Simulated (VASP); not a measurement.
Runs of VASP 6.6.1 on YbBe5. The structure is that of space group F-43m (No. 216), or close to it. The cells are those of the table. 

```csv
task,spin,cell,k mesh,cutoff (eV),gap on the mesh (eV),pressure (GPa),largest force (eV/Å)
single point,off,"a = 4.613 Å, angles 60.0°, 6 atoms",6 × 6 × 6,520,none,-0.4,0.05
relaxation of cell and atoms,off,"relaxed from a = 4.520 Å, angles 60.0°, 6 atoms",6 × 6 × 6,600,none,-0.2,0.03
single point,"collinear, ferromagnetic start","a = 4.613 Å, angles 60.0°, 6 atoms",4 × 4 × 4,520,none,0.1,(a)
single point,off,"a = 4.615 Å, angles 60.0°, 6 atoms",10 × 10 × 10,520,none,0.1,-
single point,off,"a = 4.520 Å, angles 60.0°, 6 atoms",6 × 6 × 6,520,none,(b),0.01
```

Alike in all rows: level PBE; potentials or basis VASP PAW PBE potentials, release 64 (Yb, Be); smearing gaussian 0.1 eV.

Problem. Estimate the missing entries.

Solution. (a) 0.18; (b) 6.0.

Caveats: some runs use coarse meshes; spin-orbit coupling is left out, which moves the levels of the heavy elements; without U or exact exchange the f levels are misplaced, which can close gaps and shift moments and volumes.

A k mesh can miss the band edges, and the runs leave out spin-orbit coupling on Yb.

A gap of «none» marks levels without a gap at the run's occupations.

Wall times with 6 atoms in the input: PBE single point (4 runs), 2.2 to 5.2 min each; PBE cell relaxation, 6.4 min. They ran on one MPI rank of Intel Xeon Platinum 8259CL (Skylake/Cascade Lake). Launch command: `mpirun -np 1 vasp_std > vasp.out`. Each time covers all that its run computed. The hosts were shared with other jobs.
